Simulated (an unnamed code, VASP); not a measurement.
# WS2: VASP beside the unnamed code

The input INCAR:

```
SYSTEM = WS2
PREC = Accurate ; ENCUT = 400
EDIFF = 1E-6 ; ISMEAR = 0
SIGMA = 0.05 ; LREAL = .False.
LASPH = .True. ; NELM = 120
ALGO = Normal ; ISIF = 2
LWAVE = .False. ; LCHARG = .False.
LDIPOL = .True. ; IDIPOL = 3
DIPOL = 0.5 0.5 0.390 ; GGA = PE
IVDW = 12 ; ISYM = 0
NBANDS = 35 ; GGA_COMPAT = .False.
NELMDL = -8
```

File KPOINTS:

```
Automatic mesh
0
Gamma
  9 9 1
  0 0 0
```

The input POSCAR:

```
WS2
1.0
    3.1595456682      0.0000000000      0.0000000000
   -1.5797728341      2.7362468131      0.0000000000
    0.0000000000      0.0000000000     23.8042574330
S W
4 2
Direct
    0.3333333333      0.6666666667      0.1890418137
    0.3333333333      0.6666666667      0.3214605092
    0.3333333333      1.0000000000      0.4575706151
    0.3333333333      1.0000000000      0.5899893106
    0.6666666667      0.3333333333      0.2552511584
    0.0000000000      1.3333333333      0.5237799598
```

Input for the unnamed code:

```yaml
crystal:
  lattice:
    - [3.1595456682, 0.0, 0.0]
    - [-1.5797728341, 2.7362468131, 0.0]
    - [0.0, 0.0, 23.804257433]
  atoms:
    - { symbol: S, position: [0.3333333333, 0.6666666667, 0.1890418137] }
    - { symbol: W, position: [0.6666666667, 0.3333333333, 0.2552511584] }
    - { symbol: S, position: [0.3333333333, 0.6666666667, 0.3214605092] }
    - { symbol: S, position: [0.3333333333, 1.0, 0.4575706151] }
    - { symbol: W, position: [0.0, 1.3333333333, 0.5237799598] }
    - { symbol: S, position: [0.3333333333, 1.0, 0.5899893106] }
  symmetry: { detect: false }
basis:
  ecutrho_ratio: 4
kpoints:
  mp_grid: { grid: [9, 9, 1] }
hamiltonian:
  xc: pbe
  pseudopotentials: { kind: paw, paw: { folder: soft_1 } }
  dispersion: d3bj
scf:
  occupations: { method: gaussian, width: 0.05 }
output:
  forces: true
  eigenvalues: true
efield:
  axis: 3
  dipole_correction: true
  ramp_width: 0.04
```

Alike in both runs: task single point; functional PBE; dispersion D3(BJ); k mesh 9 × 9 × 1; occupations gaussian, width 0.05 eV; no spin polarisation.

```csv
,VASP,unnamed code
version,VASP 6.6.1,unnamed code
potentials or method,"VASP PAW PBE potentials, release 64 (S, W_sv)","scalar-relativistic, plane waves, PAW"
plane-wave cutoff (eV),400,420
valence electrons in the cell,52,52
```

```csv
,VASP,unnamed code,unnamed code less VASP
gap on the k mesh at the Fermi level (eV),1.62,1.61,-0.010
rms of the force components (eV/Å),0.024,0.025,+0.0006
```

Neither program's run includes spin-orbit coupling.

Cost of the runs:

|  | VASP | unnamed code |
| --- | --- | --- |
| wall time | not given | 17 s |
| run on | 1 core | 1 thread |
| processor | Intel Xeon 8259CL | Intel Xeon 6975P-C (Granite Rapids) |
| launch command | `mpirun -np 1 vasp_std > vasp.out` | `dft run input.yaml --threads 1 --pin off --max-ram 3072MiB --backend cpu --events-out ev --progress --plain --runs-dir out` |

Each run was timed once on a host shared with other jobs, which can slow it. A run may also have computed things that aren't shown. The unnamed code was a development build. These times show the scale of the cost.
